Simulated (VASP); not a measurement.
The system is SnF.

```
Sn F
1.0
    -3.08591   -0.01413    0.02928
     0.04185   -0.04671   -4.47151
    -0.02826   -6.11932   -0.06536
Sn F
2 2
Direct
  0.00952 0.00071 0.46133
  0.01087 0.98375 0.03944
  0.94553 0.54726 0.97579
  0.03408 0.46828 0.52344
```

* Program: VASP 6.6.1
* Task: relaxation of cell and atoms
* Functional: PBE
* Potentials or basis: VASP PAW PBE potentials, release 64 (Sn_d, F)
* Cutoff: 600 eV
* k mesh: 8 × 6 × 4
* Occupations: gaussian, width 0.2 eV
* Spin: no spin polarisation

At the start: pressure 5.9 GPa; volume 21.10 Å³/atom.

**Question.** How do energy, volume and symmetry change on relaxing?

**Answer.** Over 44 steps the energy falls by 257.5 meV/atom and the volume is 21.35 Å³/atom (+1.2 %); space group P1 (No. 1, to 0.1 Å) before, P2/m (No. 10, to 0.1 Å).

Step by step:
| step | energy change (eV) | largest force (eV/Å) | pressure (GPa) | volume (Å³) |
| --- | --- | --- | --- | --- |
| 1 | 0.0000 | 3.9818 | 5.85 | 84.42 |
| 3 | -0.7771 | 0.4298 | -1.47 | 92.08 |
| 5 | -0.8400 | 0.6254 | 1.01 | 88.13 |
| 7 | -0.9185 | 0.3213 | 1.07 | 85.84 |
| 9 | -0.9313 | 0.2434 | 1.42 | 84.80 |
| 11 | -0.9499 | 0.1790 | 0.32 | 85.45 |
| 13 | -0.9521 | 0.1603 | -0.02 | 85.77 |
| 15 | -0.9593 | 0.0824 | -0.06 | 86.06 |
| 17 | -0.9624 | 0.0778 | -0.17 | 86.12 |
| 19 | -0.9661 | 0.0887 | -0.34 | 85.95 |
| 21 | -0.9730 | 0.1152 | 0.14 | 85.21 |
| 23 | -0.9741 | 0.1305 | 0.40 | 84.86 |
| 25 | -0.9842 | 0.1574 | 0.56 | 84.57 |
| 27 | -0.9873 | 0.1972 | 0.71 | 84.34 |
| 29 | -1.0009 | 0.2084 | -0.33 | 85.45 |
| 31 | -1.0085 | 0.1747 | 0.24 | 85.34 |
| 33 | -1.0159 | 0.1252 | -0.41 | 86.11 |
| 35 | -1.0222 | 0.0765 | 0.29 | 85.45 |
| 37 | -1.0262 | 0.0675 | -0.01 | 85.45 |
| 39 | -1.0285 | 0.0219 | 0.01 | 85.41 |
| 41 | -1.0294 | 0.0493 | 0.07 | 85.36 |
| 43 | -1.0298 | 0.0375 | -0.12 | 85.48 |
| 44 | -1.0302 | 0.0180 | -0.05 | 85.40 |

Final structure:
```
Sn F
1.0
    -3.11280    0.29721    0.00748
     0.00392   -0.00472   -4.44840
     0.58705   -6.22375   -0.01409
Sn F
2 2
Direct
  0.99534 0.99944 0.50001
  0.00928 0.00069 0.00142
  0.95424 0.50039 0.99507
  0.04115 0.49948 0.50350
```

Run time: the PBE cell relaxation behind this (4 atoms in its input) needed 50 min of wall time on one MPI rank of Intel Xeon 6975P-C (Granite Rapids). Command: `mpirun -np 1 vasp_std > vasp.out`. The host was shared with other jobs, which can slow a run.
